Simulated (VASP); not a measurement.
Write the native input for VASP 6.6.1 that does the following.

```
Task                   : single point
Functional             : LDA
Potentials or basis    : VASP PAW LDA potentials, release 64 (Ga_d, P)
Cutoff                 : 500 eV
k mesh                 : 9 × 9 × 9
Occupations            : fermi-dirac, width 0.01 eV
Spin                   : no spin polarisation
Dipole correction      : no
Further INCAR settings : ALGO = Normal; EDIFF = 1e-06; NBANDS = 16
```

The structure of GaP lies in POSCAR:

```
GaP
1.0
    0.0000000000      2.7258125000      2.7258125000
    2.7258125000      0.0000000000      2.7258125000
    2.7258125000      2.7258125000      0.0000000000
Ga P
1 1
Direct
    0.0000000000      0.0000000000      0.0000000000
    0.7500000000      0.7500000000      0.7500000000
```

These files were run (other wordings do the same):

INCAR

```
SYSTEM = GaP
PREC = Accurate ; ENCUT = 500
EDIFF = 1E-6 ; ISMEAR = -1
SIGMA = 0.01 ; LREAL = .FALSE.
LASPH = .TRUE. ; NELM = 120
ALGO = Normal ; ISIF = 2
LWAVE = .FALSE. ; LCHARG = .FALSE.
NBANDS = 16 ; GGA_COMPAT = .FALSE.
```

KPOINTS

```
Automatic mesh
0
G
  9 9 9
  0 0 0
```

Potentials or basis: VASP PAW LDA potentials, release 64 (Ga_d, P).

Launch:

```sh
$ cat potpaw_LDA.64/Ga_d/POTCAR potpaw_LDA.64/P/POTCAR > POTCAR
$ mpirun -np 1 vasp_std > vasp.out
```

Results of the run:

- Pressure: -2.7 GPa
- Band gap on the k mesh: 1.45 eV (least direct gap 1.63 eV)

Caveat: an odd mesh through Γ misses points on the zone boundary, where band edges can lie.

It took 15 s on 1 thread of Intel Xeon 8481C (shared host), peak memory 0.15 GiB.
